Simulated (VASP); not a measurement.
Write the native input for VASP 6.6.1 that does the following.

| Quantity | Value |
| --- | --- |
| Task | single point |
| Functional | PBE |
| Dispersion | D3(BJ) |
| Potentials or basis | VASP PAW PBE potentials, release 64 (In_d, As) |
| Cutoff | 400 eV |
| k mesh | 9 × 9 × 1 |
| Occupations | gaussian, width 0.01 eV |
| Spin | no spin polarisation |
| Dipole correction | yes |
| Further INCAR settings | ALGO = Normal; EDIFF = 1e-06; NBANDS = 16; NELMDL = -8 |

The structure of InAs lies in POSCAR:

```
InAs
1.0
    4.5090000000      0.0000000000      0.0000000000
   -2.2545000000      3.9049085457      0.0000000000
    0.0000000000      0.0000000000     28.0000000000
In As
1 1
Direct
    0.3333333333      0.6666666667      0.5102500000
    0.6666666667      0.3333333333      0.4897500000
```

These files were run (other wordings do the same):

INCAR

```
PREC = Accurate
ENCUT = 400
EDIFF = 1E-6
ISMEAR = 0
SIGMA = 0.01
LREAL = F
LASPH = T
NELM = 120
ALGO = Normal
ISIF = 2
LWAVE = F
LCHARG = F
LDIPOL = T
IDIPOL = 3
DIPOL = 0.5 0.5 0.500
GGA = PE
IVDW = 12
NBANDS = 16
GGA_COMPAT = F
NELMDL = -8
```

KPOINTS

```
regular mesh
0
Gamma
  9 9 1
```

Potentials or basis: VASP PAW PBE potentials, release 64 (In_d, As).

Command:

```console
$ cat potpaw_PBE.64/In_d/POTCAR potpaw_PBE.64/As/POTCAR > POTCAR
$ mpirun -np 1 vasp_std > vasp.out
```

Results of the run:

```
Largest force              : 0.022 eV/Å
Band gap on the k mesh     : 0.16 eV (least direct gap 0.45 eV)
Dispersion energy per atom : -0.122 eV
```

Caveat: semilocal functionals underestimate gaps, and a narrow one can read as zero; spin-orbit coupling is left out, which moves the levels of the heavy elements.

Run time: 3.9 min on 1 thread of Intel Xeon 8481C, with other jobs on the host, peak memory 0.46 GiB.
